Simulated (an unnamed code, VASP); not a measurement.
**One calculation of BaTiO3, two programs**

```xyz
10
Lattice="0.0000 -2.8733 -2.8859 -4.0082 2.8733 -2.8859 4.0082 2.8733 -2.8859" Properties=species:S:1:pos:R:3 pbc="T T T"
Ba   -0.0132    2.8733   -8.6111
Ba   -0.0132    0.0000   -5.7252
Ti   -2.2559    2.8733   -5.6581
Ti    1.7523    2.8733   -5.6581
O     0.4000    0.0000   -2.9342
O     0.4000    2.8733   -5.8202
O    -1.7714    1.4677   -4.3958
O     2.2368    1.4677   -4.3958
O     2.2378    1.4056   -1.5099
O    -1.7704    1.4056   -1.5099
```

Change from the starting cell: mode 1 (-35.7 1/cm) frozen in, largest displacement -0.400 Å.

Alike in both runs: task single point; functional PBE; k mesh 6 × 4 × 4; occupations gaussian, width 0.05 eV; no spin polarisation; Hubbard terms Ti d U = 4.0 eV.

```csv
,VASP,unnamed code
version,VASP 6.6.1,unnamed code
potentials or method,"VASP PAW PBE potentials, release 64 (Ba_sv, Ti_sv, O)","scalar-relativistic, plane waves, PAW"
plane-wave cutoff (eV),520,420
valence electrons in the cell,80,80
```

|  | VASP | unnamed code | unnamed code less VASP |
| --- | --- | --- | --- |
| gap on the k mesh at the Fermi level (eV) | 3.36 | 3.52 | +0.163 |
| least direct gap on the mesh (eV) | 3.85 | 4.01 | +0.159 |
| rms of the force components (eV/Å) | 12.022 | 10.264 | -1.7584 |

The programs project onto different local orbitals, so the same U acts differently, and such runs can settle in different states. Atom by atom the forces differ by 1.762 eV/Å (rms over components).

Spin-orbit coupling is off throughout.

How long it took:

- unnamed code: 30 s of wall time on 2 threads of an Arm Neoverse V2, started by `dft run input.yaml --threads 2 --pin off --max-ram 5120MiB --backend cpu --events-out ev --progress --plain --runs-dir out`.

Each time is that of a single run on a host shared with other jobs, which can slow it. A run may also have computed things that aren't shown. The unnamed code was a development build.
